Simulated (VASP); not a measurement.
# BAs (gw) (Imm2) in VASP: notebook

The runs below take BAs (gw) through single point, with PBEsol.

All numbers are computed with VASP 6.6.1; they aren't measurements. Logs are shortened: lines on timing, memory, paths and dates and some standing lists are left out, and cuts for length are marked.

### 1 The cell of the first run

It takes space group Imm2 (No. 44, orthorhombic). The conventional cell has a = 3.338 Å, b = 3.372 Å, c = 4.780 Å, α = 90.00°, β = 90.00°, γ = 90.00°. Within 2.7 Å of B (site symmetry mm2) lie 4 As at 2.06 Å. As (site symmetry mm2) has 4 B at 2.06 Å within 2.7 Å.

### 2 Single point, PBEsol

The input, INCAR:

```
SYSTEM = BAs
ALGO = Normal
EDIFF = 1E-6
ENCUT = 500
GGA = PS
GGA_COMPAT = .False.
ISIF = 2
ISMEAR = 0
LASPH = .True.
LCHARG = .False.
LREAL = .False.
LWAVE = .False.
NBANDS = 11
NELM = 120
PREC = Accurate
SIGMA = 0.01
```

The input, KPOINTS:

```
k-points
0
Gamma
  4 4 4
  0 0 0
```

The input, POSCAR:

```
BAs
1.0
   -0.0121638774      2.3721945983      2.3898817998
    2.3721945983     -0.0121638774      2.3898817998
    2.3600307209      2.3600307209      0.0000000000
B As
1 1
Direct
   -0.0004887950     -0.0004887950      0.0004887950
    0.2504887950      0.2504887950      0.2495112050
```

Potentials or basis: VASP PAW PBE potentials, release 64 (B, As).

Run with:

```sh
$ cat potpaw_PBE.64/B/POTCAR potpaw_PBE.64/As/POTCAR > POTCAR
$ mpirun -np 1 vasp_std > vasp.out
```

OUTCAR:

```text
SYSTEM = BAs
   EDIFF = 1E-6
   ENCUT = 500
   GGA = PS
   ISIF = 2
   ISMEAR = 0
   LASPH = .True.
   LREAL = .False.
   NELM = 120
   PREC = Accurate

 ion  position               nearest neighbor table
   1  1.000  1.000  0.000-   2 2.06   2 2.06   2 2.06   2 2.06
   2  0.250  0.250  0.250-   1 2.06   1 2.06   1 2.06   1 2.06

  LATTYP: Found a body centered orthorhombic cell.
 ALAT       =     3.3375874531
 B/A-ratio  =     1.0103082365
 C/A-ratio  =     1.4321013806

  Lattice vectors:

 A1 = (   0.0121638774,  -2.3721945983,  -2.3898817998)
 A2 = (  -0.0121638774,   2.3721945983,  -2.3898817998)
 A3 = (   2.3721945983,  -0.0121638774,   2.3898817998)

Analysis of symmetry for initial positions (statically):
=====================================================================
 Subroutine PRICEL returns:
 Original cell was already a primitive cell.

 Routine SETGRP: Setting up the symmetry group for a
 body centered orthorhombic supercell.

 Subroutine GETGRP returns: Found  4 space group operations
 (whereof  4 operations were pure point group operations)
 out of a pool of  8 trial point group operations.

The static configuration has the point symmetry C_2v.

Analysis of symmetry for dynamics (positions and initial velocities):
=====================================================================
 Subroutine PRICEL returns:
 Original cell was already a primitive cell.

 Routine SETGRP: Setting up the symmetry group for a
 body centered orthorhombic supercell.

 Subroutine GETGRP returns: Found  4 space group operations
 (whereof  4 operations were pure point group operations)
 out of a pool of  8 trial point group operations.

The dynamic configuration has the point symmetry C_2v.

 Subroutine INISYM returns: Found  4 space group operations
 (whereof  4 operations are pure point group operations),
 and found     1 'primitive' translations

----------------------------------------------------------------------------------------

                                     Primitive cell

  volume of cell :      26.8965

  direct lattice vectors                    reciprocal lattice vectors
    -0.012163877  2.372194598  2.389881800    -0.209700012  0.209700012  0.209215368
     2.372194598 -0.012163877  2.389881800     0.209700012 -0.209700012  0.209215368
     2.360030721  2.360030721  0.000000000     0.211861649  0.211861649 -0.209215368

  length of vectors
     3.367341710  3.367341710  3.337587453     0.362931481  0.362931481  0.365433697

  position of ions in fractional coordinates (direct lattice)
     0.999511205  0.999511205  0.000488795
     0.250488795  0.250488795  0.249511205

  ion indices of the primitive-cell ions
   primitive index   ion index
                 1           1
                 2           2

----------------------------------------------------------------------------------------

 KPOINTS: k-points

Automatic generation of k-mesh.
 Grid dimensions read from file:
 generate k-points for:    4    4    4

 Generating k-lattice:

  Cartesian coordinates                     Fractional coordinates (reciprocal lattice)
    -0.052425003  0.052425003  0.052303842     0.250000000  0.000000000  0.000000000
     0.052425003 -0.052425003  0.052303842     0.000000000  0.250000000  0.000000000
     0.052965412  0.052965412 -0.052303842     0.000000000  0.000000000  0.250000000

  Length of vectors
     0.090732870  0.090732870  0.091358424

  Shift w.r.t. Gamma in fractional coordinates (k-lattice)
     0.000000000  0.000000000  0.000000000

 Subroutine IBZKPT returns following result:
 ===========================================

 Found     18 irreducible k-points:

 Following reciprocal coordinates:
            Coordinates               Weight
  0.000000  0.000000  0.000000      1.000000
  0.250000 -0.000000  0.000000      4.000000
  0.500000 -0.000000  0.000000      2.000000
  0.250000  0.250000  0.000000      2.000000
  0.500000  0.250000  0.000000      4.000000
 -0.250000  0.250000  0.000000      2.000000
[... 10 lines left out ...]
  0.250000  0.250000  0.500000      2.000000
 -0.250000  0.250000  0.500000      2.000000
   k-points           NKPTS =     18   k-points in BZ     NKDIM =     18   number of bands    NBANDS=     11
   number of dos      NEDOS =    301   number of ions     NIONS =      2
   total plane-waves  NPLWV =  18816
   dimension x,y,z NGX =    28 NGY =   28 NGZ =   24
   dimension x,y,z NGXF=    56 NGYF=   56 NGZF=   48
   ions per type =               1   1
   NGX,Y,Z   is equivalent  to a cutoff of  13.82, 13.82, 11.95 a.u.
   NGXF,Y,Z  is equivalent  to a cutoff of  27.65, 27.65, 23.91 a.u.
 SYSTEM =  BAs
   PREC   = accura    normal or accurate (medium, high low for compatibility)
   ISTART =      0    job   : 0-new  1-cont  2-samecut
   ICHARG =      2    charge: 1-file 2-atom 10-const
   ISPIN  =      1    spin polarized calculation?
   LNONCOLLINEAR =      F non collinear calculations
   LSORBIT =      F    spin-orbit coupling
   LASPH  =      T    aspherical Exc in radial PAW
   ENCUT  =  500.0 eV  36.75 Ry    6.06 a.u.   6.14  6.14  6.09*2*pi/ulx,y,z
   NELM   =    120;   NELMIN=  2; NELMDL= -5     # of ELM steps
   EDIFF  = 0.1E-05   stopping-criterion for ELM
   LREAL  =      F    real-space projection
[... 7 lines left out ...]
   TEBEG  =    0.0;   TEEND  =   0.0 temperature during run
   PSTRESS=    0.0 pullay stress
   NELECT =       8.0000    total number of electrons
   NUPDOWN=      -1.0000    fix difference up-down
   EMIN   =  10.00;   EMAX   =-10.00  energy-range for DOS
   EFERMI =   0.00;   METHOD = LEGACY
   ISMEAR =     0;   SIGMA  =   0.01  broadening in eV -4-tet -1-fermi 0-gaus
   EFERMI_NEDOS =   21; number of points for ismear=-14 and -15
   IALGO  =     38    algorithm
   IMIX   =      4    mixing-type and parameters
     AMIX     =   0.40;   BMIX     =  1.00
     AMIX_MAG =   1.60;   BMIX_MAG =  1.00
  volume/ion in A,a.u.               =      13.45        90.75
  Fermi-wavevector in a.u.,A,eV,Ry     =   1.092797  2.065087 16.248159  1.194206
  Thomas-Fermi vector in A             =   2.229070
   LORBIT       =      0    0 simple, 1 ext, 2 COOP (PROOUT), +10 PAW based schemes
   GGA     = PS    functional components
   LHFCALC =     F    Hartree Fock is set to
   AEXX    =    0.0000 exact exchange contribution
   IVDW    =     0    specifies the selected vdW correction
   LEPSILON=     F    determine dielectric tensor
   LRPA    =     F    only Hartree local field effects (RPA)
 non-spin polarized calculation
 Gauss-broadening in eV      SIGMA  =   0.01
  energy-cutoff  :      500.00
  volume of cell :       26.90
 maximum number of plane-waves:       692
 NGX is ok and might be reduce to    28
   NGX = 13   NGY = 13   NGZ = 13

 number of electron       8.0000000 magnetization

 Free energy of the ion-electron system (eV)
  ---------------------------------------------------
  ext. energy  EPLUGINS =         0.00000000
  ---------------------------------------------------
  free energy    TOTEN  =       -12.01345243 eV

  energy without entropy =      -12.01345243  energy(sigma->0) =      -12.01345243

 E-fermi :   6.4207     XC(G=0): -10.7697

 val. band max:        6.3021369955   @ k =   0.0000   0.0000   0.0000
 cond. band min:       7.4684210611   @ k =   0.5000   0.5000   0.0000
 fundamental gap:      1.1662840656
 Fermi energy:         6.4207011965

 k-point     1 :       0.0000    0.0000    0.0000
  band No.  band energies     occupation
      1      -9.3411      2.00000
      2       6.1810      2.00000
      3       6.2098      2.00000
      4       6.3021      2.00000
      5       9.3748      0.00000
      6       9.4903      0.00000
      7       9.5334      0.00000
      8      11.0914      0.00000
      9      15.6262      0.00000
     10      19.0821      0.00000
     11      19.2951      0.00000

 k-point     2 :       0.2500   -0.0000    0.0000
  band No.  band energies     occupation
      1      -8.3329      2.00000
      2       1.1726      2.00000
      3       5.0271      2.00000
      4       5.1432      2.00000
      5       9.3685      0.00000
      6      10.8375      0.00000
      7      10.9206      0.00000
      8      14.1526      0.00000
      9      17.3131      0.00000
     10      17.3998      0.00000
     11      17.4982      0.00000

 k-point     3 :       0.5000   -0.0000    0.0000
  band No.  band energies     occupation
      1      -6.4420      2.00000
      2      -2.7198      2.00000
      3       4.3491      2.00000
      4       4.4697      2.00000
      5       9.0139      0.00000
      6      10.9301      0.00000
      7      11.0432      0.00000
      8      14.9743      0.00000
      9      18.8644      0.00000
     10      20.7163      0.00000
     11      20.8487      0.00000

 k-point     4 :       0.2500    0.2500    0.0000
  band No.  band energies     occupation
      1      -7.9871      2.00000
      2       2.0702      2.00000
      3       3.4205      2.00000
      4       3.5715      2.00000
      5       7.8375      0.00000
      6      10.6673      0.00000
      7      13.6387      0.00000
      8      13.6799      0.00000
      9      16.4875      0.00000
     10      19.9541      0.00000
     11      20.7848      0.00000

 k-point     5 :       0.5000    0.2500    0.0000
  band No.  band energies     occupation
      1      -6.0374      2.00000
      2      -1.6119      2.00000
      3       1.3579      2.00000
      4       3.0994      2.00000
      5       8.6546      0.00000
      6      11.9694      0.00000
      7      13.9133      0.00000
      8      14.1909      0.00000
      9      18.2084      0.00000
     10      21.2951      0.00000
     11      21.9199      0.00000
[... 127 lines left out ...]
 k-point    15 :       0.2500   -0.0000    0.5000
  band No.  band energies     occupation
      1      -5.9666      2.00000
      2      -1.5948      2.00000
      3       1.3986      2.00000
      4       2.9483      2.00000
      5       8.4692      0.00000
      6      11.9717      0.00000
      7      13.8338      0.00000
      8      14.1078      0.00000
      9      18.2930      0.00000
     10      21.3252      0.00000
     11      21.9620      0.00000

 k-point    16 :       0.5000   -0.0000    0.5000
  band No.  band energies     occupation
      1      -5.0528      2.00000
      2      -2.3644      2.00000
      3       2.0289      2.00000
      4       2.0418      2.00000
      5       7.4785      0.00000
      6       7.5013      0.00000
      7      17.6386      0.00000
      8      17.7404      0.00000
      9      19.1644      0.00000
     10      23.5641      0.00000
     11      23.9726      0.00000

 k-point    17 :       0.2500    0.2500    0.5000
  band No.  band energies     occupation
      1      -6.7327      2.00000
      2      -0.5156      2.00000
      3       0.9905      2.00000
      4       4.2199      2.00000
      5       9.6759      0.00000
      6      12.2977      0.00000
      7      13.0999      0.00000
      8      13.5291      0.00000
      9      16.4297      0.00000
     10      18.5474      0.00000
     11      21.9356      0.00000

 k-point    18 :      -0.2500    0.2500    0.5000
  band No.  band energies     occupation
      1      -4.8852      2.00000
      2      -1.8746      2.00000
      3       0.5827      2.00000
      4       0.8917      2.00000
      5      11.3199      0.00000
      6      12.1273      0.00000
      7      12.8194      0.00000
      8      13.2013      0.00000
      9      18.6688      0.00000
     10      21.9460      0.00000
     11      22.0106      0.00000

------------------------ aborting loop because EDIFF is reached ----------------------------------------

  FORCE on cell =-STRESS in cart. coord.  units (eV):
  Direction    XX          YY          ZZ          XY          YZ          ZX
  --------------------------------------------------------------------------------------
  -------------------------------------------------------------------------------------
  Total        0.5220526      0.5220526      0.2665037      0.2581752      0.0000000      0.0000000
  in kB       31.0977679     31.0977679     15.8751637     15.3790488      0.0000000      0.0000000
  external PRESSURE =      26.0235665 kB  Pullay stress =       0.0000000 kB

 VOLUME and BASIS-vectors are now :
 -----------------------------------------------------------------------------
  energy-cutoff  :      500.00
  volume of cell :       26.90
      direct lattice vectors                 reciprocal lattice vectors
    -0.012163877  2.372194598  2.389881800    -0.209700012  0.209700012  0.209215368
     2.372194598 -0.012163877  2.389881800     0.209700012 -0.209700012  0.209215368
     2.360030721  2.360030721  0.000000000     0.211861649  0.211861649 -0.209215368

 POSITION                                       TOTAL-FORCE (eV/Angst)
 -----------------------------------------------------------------------------------
      2.36003      2.36003      4.77743        -0.000000     -0.000000      0.002771
      1.18002      1.18002      1.19728         0.000000      0.000000     -0.002771
 -----------------------------------------------------------------------------------
    total drift:                                0.000000      0.000000      0.000111

  FREE ENERGIE OF THE ION-ELECTRON SYSTEM (eV)
  ---------------------------------------------------
  free  energy   TOTEN  =       -12.0134524260 eV

  energy  without entropy=      -12.0134524260  energy(sigma->0) =      -12.01345243
```

Run time: 6 s. Hardware: 1 thread of Intel Xeon Platinum 8488C (Sapphire Rapids), shared host; peak memory 0.14 GiB.

What came out:

* Free energy: -12.0135 eV
* Pressure: 2.6 GPa
* Band gap on the k mesh: 1.17 eV, indirect (least direct gap 3.07 eV)

Forces on the atoms (eV/Å):
```
B    0.000  0.000  0.003
As   0.000  0.000 -0.003
```

Stress tensor (GPa, compression positive):
```
3.11 1.54 0.00
1.54 3.11 0.00
0.00 0.00 1.59
```

Levels at points of the mesh, in eV from the valence-band top:
| k point | band 1 | band 2 | band 3 | band 4 | band 5 | band 6 | band 7 | band 8 | band 9 |
| --- | --- | --- | --- | --- | --- | --- | --- | --- | --- |
| (0.00, 0.00, 0.00) | -15.64 | -0.12 | -0.09 | 0.00 | 3.07 | 3.19 | 3.23 | 4.79 | 9.32 |
| (0.50, 0.00, 0.00) | -12.74 | -9.02 | -1.95 | -1.83 | 2.71 | 4.63 | 4.74 | 8.67 | 12.56 |
| (0.50, 0.50, 0.00) | -11.42 | -8.73 | -4.28 | -4.11 | 1.17 | 1.39 | 11.37 | 11.42 | 12.78 |
| (0.00, 0.00, 0.50) | -12.67 | -9.01 | -1.99 | -1.93 | 2.58 | 4.61 | 4.62 | 8.61 | 12.58 |
| (0.50, 0.00, 0.50) | -11.35 | -8.67 | -4.27 | -4.26 | 1.18 | 1.20 | 11.34 | 11.44 | 12.86 |

Caveat: the k points lie up to 0.57 Å⁻¹ apart; the PAW data sets were made with another functional, which shifts forces and pressure a little. Expect the measured gap to be larger: semilocal functionals such as PBEsol lack the derivative discontinuity.

### 3 Single point, PBEsol

The input, INCAR:

```
ALGO = Normal
EDIFF = 1E-6
ENCUT = 500
GGA = PS
GGA_COMPAT = False
ISIF = 2
ISMEAR = 0
LASPH = True
LCHARG = False
LREAL = False
LWAVE = False
NBANDS = 11
NELM = 120
PREC = Accurate
SIGMA = 0.01
```

The input, KPOINTS:

```
k-points
0
Gamma
  4 4 4
```

POSCAR is that of step 2.

Potentials or basis: VASP PAW PBE potentials, release 64 (B, As).

Run with:

```sh
$ cat potpaw_PBE.64/B/POTCAR potpaw_PBE.64/As/POTCAR > POTCAR
$ mpirun -np 1 vasp_std > vasp.out
```

Run time: 7.2 s. Hardware: 1 thread of Intel Xeon Platinum 8488C (Sapphire Rapids), shared host; peak memory 0.15 GiB.

Results (log left out):

```
Free energy            : -12.0135 eV
Pressure               : 2.6 GPa
Band gap on the k mesh : 1.17 eV, indirect (least direct gap 3.07 eV)
```

Forces on the atoms (eV/Å):
```
B    0.000  0.000  0.003
As   0.000  0.000 -0.003
```

Stress tensor (GPa, compression positive):
```
3.11 1.54 0.00
1.54 3.11 0.00
0.00 0.00 1.59
```

Levels at points of the mesh, in eV from the valence-band top:
| k point | band 1 | band 2 | band 3 | band 4 | band 5 | band 6 | band 7 | band 8 | band 9 |
| --- | --- | --- | --- | --- | --- | --- | --- | --- | --- |
| (0.00, 0.00, 0.00) | -15.64 | -0.12 | -0.09 | 0.00 | 3.07 | 3.19 | 3.23 | 4.79 | 9.32 |
| (0.50, 0.00, 0.00) | -12.74 | -9.02 | -1.95 | -1.83 | 2.71 | 4.63 | 4.74 | 8.67 | 12.56 |
| (0.50, 0.50, 0.00) | -11.42 | -8.73 | -4.28 | -4.11 | 1.17 | 1.39 | 11.37 | 11.42 | 12.78 |
| (0.00, 0.00, 0.50) | -12.67 | -9.01 | -1.99 | -1.93 | 2.58 | 4.61 | 4.62 | 8.61 | 12.58 |
| (0.50, 0.00, 0.50) | -11.35 | -8.67 | -4.27 | -4.26 | 1.18 | 1.20 | 11.34 | 11.44 | 12.86 |

Caveat: the k points lie up to 0.57 Å⁻¹ apart; the PAW data sets were made with another functional, which shifts forces and pressure a little. A k mesh can miss the band edges.
